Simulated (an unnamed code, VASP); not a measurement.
**ZrN in VASP and in the unnamed code**

Contents of INCAR:

```
ALGO     = Normal         # electronic algorithm
EDIFF    = 1E-6           # SCF threshold, eV
ENCUT    = 600            # plane-wave cutoff, eV
GGA      = PE             # functional
GGA_COMPAT= False        
ISIF     = 2              # what is computed and relaxed
ISMEAR   = 0              # smearing method
IVDW     = 12             # dispersion correction
LASPH    = True           # aspherical terms in the spheres
LCHARG   = True           # write CHGCAR
LELF     = True           # ELF
LREAL    = False          # projectors in reciprocal space
LVHAR    = True         
LWAVE    = False          # write WAVECAR
NBANDS   = 16             # bands
NELM     = 120            # most SCF steps
PREC     = Accurate       # precision mode
SIGMA    = 0.1            # smearing width, eV
```

KPOINTS

```
k-points
0
Gamma
  6 6 6
```

POSCAR

```
ZrN
1.0
    0.0000000000      2.2942655900      2.2942655900
    2.2942655900      0.0000000000      2.2942655900
    2.2942655900      2.2942655900      0.0000000000
Zr N
1 1
Direct
    0.5000000000      0.5000000000      0.5000000000
    0.0000000000      0.0000000000      0.0000000000
```

Input for the unnamed code:

```yaml
crystal:
  lattice:
    - [0.0, 2.29426559, 2.29426559]
    - [2.29426559, 0.0, 2.29426559]
    - [2.29426559, 2.29426559, 0.0]
  atoms:
    - { symbol: Zr, position: [0.5, 0.5, 0.5] }
    - { symbol: "N", position: [0.0, 0.0, 0.0] }
basis:
  ecutwfc: 420
kpoints:
  mp_grid: { grid: [6, 6, 6] }
hamiltonian:
  xc: pbe
  dispersion: d3bj
  pseudopotentials: { kind: paw, paw: { folder: soft_1 } }
scf:
  occupations: { method: gaussian, width: 0.1 }
output:
  forces: true
  stress: true
  eigenvalues: true
```

Alike in both runs: task single point; functional PBE; dispersion D3(BJ); k mesh 6 × 6 × 6; occupations gaussian, width 0.1 eV; no spin polarisation.

|  | VASP | unnamed code |
| --- | --- | --- |
| version | VASP 6.6.1 | unnamed code |
| potentials or method | VASP PAW PBE potentials, release 64 (Zr_sv, N) | scalar-relativistic, plane waves, PAW |
| plane-wave cutoff (eV) | 600 | 420 |
| valence electrons in the cell | 17 | 17 |

```tsv
	VASP	unnamed code	unnamed code less VASP
gap on the k mesh at the Fermi level (eV)	none	none	-
pressure (GPa)	-4.9	-5.0	-0.08
```

A gap of «none» marks a metal or a gap that the smearing closes.

The k mesh is coarse, so the values compare programs but aren't converged.

Cost of the runs:

|  | VASP | unnamed code |
| --- | --- | --- |
| wall time | not given | 0.52 s |
| run on | 1 core | 2 threads |
| processor | Intel Xeon 8259CL | Intel Xeon Platinum 8259CL (Skylake/Cascade Lake) |
| launch command | `mpirun -np 1 vasp_std > vasp.out` | `dft run input.yaml --threads 2 --pin off --max-ram 5120MiB --backend cpu --events-out ev --progress --plain --runs-dir out` |

Each run was timed once on a host shared with other jobs, which can slow it. A time includes anything else that the run computed. The unnamed code was a development build.
